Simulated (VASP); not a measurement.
HC8: single point with PBE

System: HC8, a slab with vacuum.

```
C H
1.0
     2.52552    0.00000    0.00000
    -1.26276    2.18717    0.00000
     0.00000    0.00000   27.17219
C H
8 1
Direct
  0.00000 0.00000 0.25820
  0.66667 0.33333 0.27614
  0.66667 0.33333 0.33334
  0.33333 0.66667 0.35222
  0.33333 0.66667 0.40934
  0.00000 0.00000 0.42799
  0.00000 0.00000 0.48605
  0.66667 0.33333 0.50426
  0.00000 0.00000 0.21738
```

```yaml
Program: VASP 6.6.1
Task: single point
Functional: PBE
Potentials_or_basis: VASP PAW PBE potentials, release 64 (C, H)
Cutoff: 520 eV
k_mesh: 15 × 15 × 1
Occupations: gaussian, width 0.05 eV
Spin: no spin polarisation
```

```yaml
Largest_force: 3.987 eV/Å
Band_gap_on_the_k_mesh: zero (an odd number of electrons rules out a gap without spin polarisation)
```

Forces on the atoms (eV/Å):
```
C    0.000  0.000 -0.014
C    0.000  0.000 -0.001
C    0.000  0.000  0.017
C    0.000  0.000 -0.072
C    0.000  0.000  0.254
C    0.000  0.000 -0.248
C    0.000  0.000  3.987
C    0.000  0.000 -3.908
H    0.000  0.000 -0.015
```

Levels at points of the mesh, in eV from the Fermi level:
| k point | band 15 | band 16 | band 17 | band 18 | band 19 | band 20 |
| --- | --- | --- | --- | --- | --- | --- |
| (0.00, 0.00, 0.00) | -1.00 | -1.00 | 0.01 | 1.07 | 2.27 | 3.45 |

Wall time 3.8 min on 1 thread of Intel(R) Xeon(R) Processor (Emerald Rapids) (shared host), peak memory 0.31 GiB.

Caveat: an odd number of electrons without spin polarisation forces a metal; a magnetic or distorted state may lie lower.
